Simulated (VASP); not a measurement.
Input of a VASP 6.6.1 run:

Contents of INCAR:

```
SYSTEM = Al3Cu
PREC = Accurate
ENCUT = 520
EDIFF = 1E-6
ISMEAR = 0
SIGMA = 0.1
LREAL = .FALSE.
LASPH = .TRUE.
NELM = 60
ALGO = Fast
ISIF = 2
LWAVE = .FALSE.
LCHARG = .FALSE.
GGA = PS
NBANDS = 18
```

File KPOINTS:

```
Automatic mesh
0
G
  10 10 4
  0 0 0
```

The input POSCAR:

```
Al3Cu
1.0
    2.7556511709      0.0068593713      0.0121407218
    0.0068593713      2.8282971855      0.0047033599
    0.0328311123      0.0127188925      7.5882174053
Al Cu
3 1
Direct
   -0.0228853893     -0.0222252180      0.4968470408
    0.4830251217      0.4898903899      0.2382610015
    0.4760903076      0.5384974517      0.7670720734
    0.0095014776      0.0128975920      0.0065834851
```

Potentials or basis: VASP PAW PBE potentials, release 64 (Al, Cu).

Launch:

```sh
$ cat potpaw_PBE.64/Al/POTCAR potpaw_PBE.64/Cu/POTCAR > POTCAR
$ mpirun -np 1 vasp_std > vasp.out
```

Q: Estimate the pressure.

A: -0.9 GPa.

Q: Estimate the band gap on the k mesh.

A: Zero (bands 10 and 11 overlap by 5.97 eV).

Q: What does it give for the largest force?

A: 0.793 eV/Å.

Forces in eV/Å, atoms in the order of the input:
```
Al  -0.022  0.169  0.236
Al   0.082  0.054 -0.787
Al   0.116 -0.257  0.686
Cu  -0.176  0.034 -0.136
```

Caveat: the PAW data sets were made with another functional, which shifts forces and pressure a little.

Run time: the PBEsol single point behind this (4 atoms in its input) took 6.2 min (wall time) on one MPI rank of Intel Xeon 8259CL. The host was shared, so the time is rough.
